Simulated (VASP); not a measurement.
# Gd (Im-3m) in VASP: electric field gradients with PBE

Aim: the electric field gradients of Gd with PBE.

Everything below comes from runs of VASP 6.6.1. Logs are shortened: lines on timing, memory, paths and dates and some standing lists are left out, and cuts for length are marked.

## (1) The cell of the first run

The structure is cubic, space group Im-3m (No. 229). Conventional cell: a = 4.019 Å, b = 4.019 Å, c = 4.019 Å, α = 90.00°, β = 90.00°, γ = 90.00°. Within 4.6 Å of Gd (site symmetry m-3m) lie 14 Gd at 3.48 to 4.02 Å.

This isn't the form of Gd at room conditions, which is hcp.

## (2) Electric field gradients, PBE, collinear spin, ferromagnetic start (32.45 Å³/atom)

INCAR reads:

```
ALGO = Normal ; EDIFF = 1E-8
ENCUT = 520 ; GGA = PE
ISIF = 2 ; ISMEAR = -1
ISPIN = 2 ; LASPH = True
LCHARG = False ; LEFG = True
LMAXMIX = 6 ; LORBIT = 11
LREAL = False ; LWAVE = False
MAGMOM = 7 ; NBANDS = 19
NELM = 150 ; PREC = Accurate
SIGMA = 0.05
```

KPOINTS reads:

```
k-points
0
Gamma
  13 13 13
```

POSCAR reads:

```
Gd
1.0
   -2.0093921959      2.0093921959      2.0093921959
    2.0093921959     -2.0093921959      2.0093921959
    2.0093921959      2.0093921959     -2.0093921959
Gd
1
Direct
    0.0000000000      0.0000000000      0.0000000000
```

Potentials or basis: VASP PAW PBE potentials, release 64 (Gd).

Command:

```console
$ cat potpaw_PBE.64/Gd/POTCAR > POTCAR
$ mpirun -np 1 vasp_std > vasp.out
```

OUTCAR:

```text
EDIFF = 1E-8
   ENCUT = 520
   GGA = PE
   ISIF = 2
   ISMEAR = -1
   ISPIN = 2
   LASPH = True
   LORBIT = 11
   LREAL = False
   NELM = 150
   PREC = Accurate

 ion  position               nearest neighbor table
   1  0.000  0.000  0.000-

  LATTYP: Found a body centered cubic cell.
 ALAT       =     4.0187843918

  Lattice vectors:

 A1 = (  -2.0093921959,   2.0093921959,   2.0093921959)
 A2 = (   2.0093921959,  -2.0093921959,   2.0093921959)
 A3 = (   2.0093921959,   2.0093921959,  -2.0093921959)

Analysis of symmetry for initial positions (statically):
=====================================================================
 Subroutine PRICEL returns:
 Original cell was already a primitive cell.

 Routine SETGRP: Setting up the symmetry group for a
 body centered cubic supercell.

 Subroutine GETGRP returns: Found 48 space group operations
 (whereof 48 operations were pure point group operations)
 out of a pool of 48 trial point group operations.

The static configuration has the point symmetry O_h .

Analysis of symmetry for dynamics (positions and initial velocities):
=====================================================================
 Subroutine PRICEL returns:
 Original cell was already a primitive cell.

 Routine SETGRP: Setting up the symmetry group for a
 body centered cubic supercell.

 Subroutine GETGRP returns: Found 48 space group operations
 (whereof 48 operations were pure point group operations)
 out of a pool of 48 trial point group operations.

The dynamic configuration has the point symmetry O_h .

Analysis of structural, dynamic, and magnetic symmetry:
=====================================================================
 Subroutine PRICEL returns:
 Original cell was already a primitive cell.

 Routine SETGRP: Setting up the symmetry group for a
 body centered cubic supercell.

 Subroutine GETGRP returns: Found 48 space group operations
 (whereof 48 operations were pure point group operations)
 out of a pool of 48 trial point group operations.

The overall configuration has the point symmetry O_h .

 Subroutine INISYM returns: Found 48 space group operations
 (whereof 48 operations are pure point group operations),
 and found     1 'primitive' translations
[... 142 lines left out ...]

 val. band max:        3.0739671367   @ k =  -0.4615   0.4615   0.2308
 cond. band min:       3.0833553287   @ k =  -0.3846   0.3846   0.0769
 fundamental gap:      0.0093881920
 Fermi energy:         3.0746508880

 spin component 1

 k-point     1 :       0.0000    0.0000    0.0000
  band No.  band energies     occupation
      1     -42.2151      1.00000
      2     -19.2145      1.00000
      3     -19.2145      1.00000
      4     -19.2145      1.00000
      5      -2.0428      1.00000
      6      -1.8501      1.00000
[... 517 lines left out ...]
     18      13.4161      0.00000
     19      13.5401      0.00000

 [... further k-points ...]

 spin component 2

 k-point     1 :       0.0000    0.0000    0.0000
  band No.  band energies     occupation
      1     -38.9633      1.00000
      2     -16.7976      1.00000
      3     -16.7976      1.00000
      4     -16.7976      1.00000
      5      -1.1357      1.00000
      6       3.4488      0.00056
[... 517 lines left out ...]
     18      14.4390      0.00000
     19      14.9108      0.00000

 [... further k-points ...]

------------------------ aborting loop because EDIFF is reached ----------------------------------------

  FORCE on cell =-STRESS in cart. coord.  units (eV):
  Direction    XX          YY          ZZ          XY          YZ          ZX
  --------------------------------------------------------------------------------------
  -------------------------------------------------------------------------------------
  Total        0.1394730      0.1394730      0.1394730     -0.0000000      0.0000000     -0.0000000
  in kB        6.8856784      6.8856784      6.8856784     -0.0000000      0.0000000     -0.0000000
  external PRESSURE =       6.8856784 kB  Pullay stress =       0.0000000 kB

 VOLUME and BASIS-vectors are now :
 -----------------------------------------------------------------------------
  energy-cutoff  :      520.00
  volume of cell :       32.45
      direct lattice vectors                 reciprocal lattice vectors
    -2.009392196  2.009392196  2.009392196     0.000000000  0.248831463  0.248831463
     2.009392196 -2.009392196  2.009392196     0.248831463  0.000000000  0.248831463
     2.009392196  2.009392196 -2.009392196     0.248831463  0.248831463  0.000000000

 POSITION                                       TOTAL-FORCE (eV/Angst)
 -----------------------------------------------------------------------------------
      0.00000      0.00000      0.00000        -0.000000      0.000000      0.000000
 -----------------------------------------------------------------------------------
    total drift:                                0.000000      0.000000      0.000000

  FREE ENERGIE OF THE ION-ELECTRON SYSTEM (eV)
  ---------------------------------------------------
  free  energy   TOTEN  =       -11.6195651497 eV

  energy  without entropy=      -11.6039530354  energy(sigma->0) =      -11.61175909

 Electric field gradients (V/A^2)
---------------------------------------------------------------------
 ion       V_xx      V_yy      V_zz      V_xy      V_xz      V_yz
---------------------------------------------------------------------
   1      -0.000     0.000    -0.000    -0.000    -0.000    -0.000
---------------------------------------------------------------------

 Electric field gradients after diagonalization (V/A^2)
 (convention: |V_zz| > |V_xx| > |V_yy|)
----------------------------------------------------------------------
 ion       V_xx      V_yy      V_zz     asymmetry (V_yy - V_xx)/ V_zz
----------------------------------------------------------------------
   1       0.000     0.000    -0.001       0.000
----------------------------------------------------------------------

           NMR quadrupolar parameters

 Cq : quadrupolar parameter    Cq=e*Q*V_zz/h
 eta: asymmetry parameters     (V_yy - V_xx)/ V_zz
 Q  : nuclear electric quadrupole moment in mb (millibarn)
----------------------------------------------------------------------
 ion       Cq(MHz)       eta       Q (mb)
----------------------------------------------------------------------
   1      -0.000       0.000       1.000
----------------------------------------------------------------------

 total charge

# of ion       s       p       d       f       tot
--------------------------------------------------
    1        2.073   5.559   0.601   6.976  15.209

 magnetization (x)

# of ion       s       p       d       f       tot
--------------------------------------------------
    1        0.002  -0.057   0.247   6.824   7.016
```

OSZICAR:

```text
N       E                     dE             d eps       ncg     rms          rms(c)
DAV:   1     0.974438618484E+02    0.97444E+02   -0.63773E+03  8128   0.477E+03
DAV:   2     0.550018046843E+01   -0.91944E+02   -0.80476E+02  8036   0.326E+02
[... 26 lines left out ...]
DAV:  29    -0.116195652660E+02   -0.56359E-07   -0.90205E-08 11045   0.493E-03    0.982E-03
DAV:  30    -0.116195652288E+02    0.37133E-07   -0.86252E-09  6230   0.230E-03    0.843E-03
DAV:  31    -0.116195651992E+02    0.29637E-07   -0.29835E-09  4579   0.128E-03    0.852E-03
DAV:  32    -0.116195651635E+02    0.35730E-07   -0.63613E-09  3966   0.183E-03    0.577E-03
DAV:  33    -0.116195651441E+02    0.19377E-07   -0.15458E-08  4889   0.269E-03    0.784E-04
DAV:  34    -0.116195651497E+02   -0.55988E-08   -0.36956E-09  4154   0.136E-03
   1 F= -.11619565E+02 E0= -.11611759E+02  d E =-.156121E-01  mag=     7.6465
```

It took 7.6 min on 1 thread of Oxide Virtual Turin-like, shared host; peak memory 0.21 GiB.

What came out:

```yaml
Free_energy: -11.6196 eV
Pressure: 0.7 GPa
Net_moment: 7.65 μB per cell
Site_moments: Gd +7.02 μB
Largest_electric_field_gradient_by_atom: under 0.05 V/Å² on every atom
Valence_electrons_inside_the_program's_atomic_spheres: Gd 15.21
```

Caveat: spin-orbit coupling is left out, which moves the levels of the heavy elements; semilocal functionals describe open f shells poorly, which spoils levels, moments and volumes. The state reached can hang on the start; a lower one may exist.
